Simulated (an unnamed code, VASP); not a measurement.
One calculation of Ga2AsN, two programs

```
N As Ga
1.0
     1.79643    1.03717    5.98328
    -1.79643    1.03717    5.98328
     0.00000   -2.07434    5.98328
N As Ga
1 1 2
Cartesian
  0.0000 0.0000 0.0154
  0.0000 0.0000 9.0099
  0.0000 0.0000 11.4490
  0.0000 0.0000 1.9630
```

Alike in both runs: task single point; functional PBEsol; k mesh 4 × 4 × 4; occupations fermi-dirac, width 0.02 eV; no spin polarisation.

```csv
,VASP,unnamed code
version,VASP 6.6.1,unnamed code
potentials or method,"VASP PAW PBE potentials, release 64 (N, As, Ga_d)",plane waves
plane-wave cutoff (eV),600,420
valence electrons in the cell,36,46
```

```csv
,VASP,unnamed code,unnamed code less VASP
pressure (GPa),0.3,0.2,-0.11
"traceless stress, the component that is largest in VASP (GPa)",0.09,0.12,+0.035
rms of the force components (eV/Å),0.149,0.139,-0.0094
```

VASP's potentials were made for PBE, not for PBEsol. Atom by atom the forces differ by 0.012 eV/Å (rms over components). The functional is the same, so the differences come from potentials, cutoffs and numerics. VASP's potentials hold 36 valence electrons a cell and the unnamed code's 46, so a difference there can come from the potentials and not from the codes.

The k mesh is coarse, so the values compare programs but aren't converged.

Run times:

- unnamed code: 1.6 s of wall time on 4 threads of an Arm Neoverse N1, started by `dft run input.yaml --threads 4 --pin off --max-ram 3686MiB --backend cpu --events-out ev --progress --plain --runs-dir out`.

Each time is that of a single run on a host shared with other jobs, which can slow it. A run may also have computed things that aren't shown. The unnamed code was a development build.
